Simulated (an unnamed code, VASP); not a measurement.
Co: VASP beside the unnamed code

File INCAR:

```
SYSTEM = Co
PREC     = Accurate       ! precision mode
ENCUT    = 520            ! plane-wave cutoff, eV
EDIFF    = 1E-6           ! SCF threshold, eV
ISMEAR   = 0              ! smearing method
SIGMA    = 0.15           ! smearing width, eV
LREAL    = .False.        ! projectors in reciprocal space
LASPH    = .True.         ! aspherical terms in the spheres
NELM     = 150            ! most SCF steps
ALGO     = Normal         ! electronic algorithm
ISIF     = 2              ! what is computed and relaxed
LWAVE    = .False.        ! write WAVECAR
LCHARG   = .True.         ! write CHGCAR
ISPIN    = 2              ! spin polarisation
MAGMOM   = 1.91 1.91      ! initial moments
LORBIT   = 11             ! projections on sites
LMAXMIX  = 4              ! l up to which the mixer works
GGA      = PS             ! functional
LELF     = .True.         ! ELF
LVHAR    = .True.       
NBANDS   = 20             ! bands
```

File KPOINTS:

```
regular mesh
0
Gamma
  24 24 12
  0 0 0
```

Contents of POSCAR:

```
Co
1.0
    2.4873648738      0.0000000000      0.0000000000
   -1.2436824369      2.1541211692      0.0000000000
    0.0000000000      0.0000000000      4.0023401608
Co
2
Direct
    0.6666666667      0.3333333333      0.2598610000
    0.3333333333      0.6666666667      0.7401390000
```

Input for the unnamed code:

```yaml
crystal:
  lattice:
    - [2.4873648738, 0.0, 0.0]
    - [-1.2436824369, 2.1541211692, 0.0]
    - [0.0, 0.0, 4.0023401608]
  atoms:
    - { symbol: Co, position: [0.6666666667, 0.3333333333, 0.259861], spin: 1.91 }
    - { symbol: Co, position: [0.3333333333, 0.6666666667, 0.740139], spin: 1.91 }
basis:
  ecutwfc: 420
kpoints:
  mp_grid: { grid: [24, 24, 12] }
hamiltonian:
  xc: pbesol
scf:
  occupations: { method: gaussian, width: 0.15 }
output:
  forces: true
  stress: true
  eigenvalues: true
  populations: true
magnetization:
  spin_polarized: true
```

Change from the starting cell: strain +0.000 along x and y, -0.015 along z, atoms carried along.

Alike in both runs: task single point; functional PBEsol; k mesh 24 × 24 × 12; occupations gaussian, width 0.15 eV; collinear spin.

|  | VASP | unnamed code |
| --- | --- | --- |
| version | VASP 6.6.1 | unnamed code |
| potentials or method | VASP PAW PBE potentials, release 64 (Co) | scalar-relativistic, plane waves, PAW |
| plane-wave cutoff (eV) | 520 | 420 |
| valence electrons in the cell | 18 | 34 |

VASP gave:

```
gap on the k mesh at the Fermi level (eV)                     : none
pressure (GPa)                                                : -7.2
traceless stress, the component that is largest in VASP (GPa) : 1.53
rms of the force components (eV/Å)                            : 0.306
net moment per atom (μB)                                      : 1.60
size of the moment on the site where the two differ most (μB) : 1.61
```

Problem. Estimate the unnamed code's values.

Solution. gap on the k mesh at the Fermi level (eV): none; pressure (GPa): -6.5; traceless stress, the component that is largest in VASP (GPa): 1.67; rms of the force components (eV/Å): 0.315; net moment per atom (μB): 1.61; size of the moment on the site where the two differ most (μB): 1.68.

VASP's potentials were made for PBE, not for PBEsol. Site moments also hang on the region over which each program counts them. Atom by atom the forces differ by 0.009 eV/Å (rms over components). A gap of «none» marks a metal or a gap that the smearing closes. VASP's potentials hold 18 valence electrons a cell and the unnamed code's 34, so a difference there can come from the potentials and not from the codes.

Time and hardware:

- unnamed code: 27 s of wall time on 1 thread of an Intel Xeon 6975P-C (Granite Rapids), started by `dft run input.yaml --threads 1 --pin off --max-ram 2560MiB --backend cpu --events-out ev --progress --plain --runs-dir out`.

Each time is that of a single run on a host shared with other jobs, which can slow it. A run may also have computed things that aren't shown. The unnamed code was a development build. These times show the scale of the cost.
